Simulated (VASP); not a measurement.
## Fe: single point with PBE

Fe:

```
CELL_PARAMETERS angstrom
-1.15164 1.15164 1.15164
1.15164 -1.15164 1.15164
1.15164 1.15164 -1.15164
ATOMIC_POSITIONS crystal
Fe 0.00000 0.00000 0.00000
```

This cell differs from its parent crystal: volume scaled by 0.58.

| Property | Result |
| --- | --- |
| Program | VASP 6.6.1 |
| Task | single point |
| Functional | PBE |
| Potentials or basis | VASP PAW PBE potentials, release 64 (Fe) |
| Cutoff | 520 eV |
| k mesh | 21 × 21 × 21 |
| Occupations | fermi-dirac, width 0.1 eV |
| Spin | no spin polarisation |

The pressure is 487.1 GPa. The band gap on the k mesh is zero (band 4 reaches 16.95 eV, above the bottom of band 5 at 12.26 eV).

Levels at points of the mesh, in eV from the Fermi level:
| k point | band 1 | band 2 | band 3 | band 4 | band 5 | band 6 | band 7 | band 8 |
| --- | --- | --- | --- | --- | --- | --- | --- | --- |
| (0.00, 0.00, 0.00) | -11.90 | -3.85 | -3.85 | -3.85 | -0.25 | -0.25 | 31.10 | 31.10 |

Wall time 13 s on 1 thread of AMD EPYC 7R43 64-Core Processor (Zen 3), on a shared host, peak memory 0.09 GiB.

Caveat: the run has no spin polarisation. Spin polarisation is off, so any magnetic state and its effect on volume and gap are missing.
